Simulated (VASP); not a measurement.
## Si5Mo2: single point with PBE

Si5Mo2:

```
Si Mo
1.0
    -3.12024    3.12024    2.70471
     3.12024   -3.12024    2.70471
     3.12024    3.12024   -2.70471
Si Mo
5 2
Direct
  0.69935 0.30064 0.99999
  0.30065 0.69936 0.00001
  0.69936 0.69935 0.39870
  0.30064 0.30065 0.60130
  0.00000 0.00000 0.00000
  0.25000 0.75000 0.50000
  0.75000 0.25000 0.50000
```

The cell was generated, and may not be a known phase.

| Quantity | Value |
| --- | --- |
| Program | VASP 6.6.1 |
| Task | single point |
| Functional | PBE |
| Potentials or basis | VASP PAW PBE potentials, release 64 (Si, Mo_sv) |
| Cutoff | 500 eV |
| k mesh | 4 × 4 × 4 |
| Occupations | gaussian, width 0.2 eV |
| Spin | no spin polarisation |

```json
{"Pressure": "0.4 GPa", "Largest force": "0.093 eV/Å", "Band gap on the k mesh": "zero (bands 24 and 25 overlap by 1.16 eV)"}
```

Forces in eV/Å, atoms in the order of the input:
```
Si  -0.066  0.066  0.000
Si   0.066 -0.066  0.000
Si   0.066  0.066  0.000
Si  -0.066 -0.066  0.000
Si   0.000  0.000  0.000
Mo   0.000  0.000  0.000
Mo   0.000  0.000  0.000
```

Stress tensor (GPa, compression positive):
```
0.50 0.00 0.00
0.00 0.50 0.00
0.00 0.00 0.08
```

Levels at points of the mesh, in eV from the Fermi level:
| k point | band 21 | band 22 | band 23 | band 24 | band 25 | band 26 | band 27 | band 28 |
| --- | --- | --- | --- | --- | --- | --- | --- | --- |
| (0.00, 0.00, 0.00) | -2.41 | -1.06 | -0.76 | -0.73 | 0.83 | 0.83 | 1.11 | 1.11 |
| (0.50, 0.00, 0.00) | -1.13 | -0.77 | -0.66 | -0.28 | 0.32 | 0.37 | 1.27 | 1.48 |
| (0.50, 0.50, 0.00) | -2.00 | -1.45 | -1.17 | -0.83 | 0.66 | 1.04 | 1.07 | 1.71 |
| (0.50, 0.50, 0.50) | -0.47 | -0.15 | 0.44 | 0.44 | 0.53 | 0.67 | 0.67 | 1.75 |

It took 52 s on 1 thread of Intel Xeon 8481C, on a shared host, peak memory 0.25 GiB.

Caveat: the k points lie up to 0.38 Å⁻¹ apart, too coarse for converged energies and pressures of a metal.
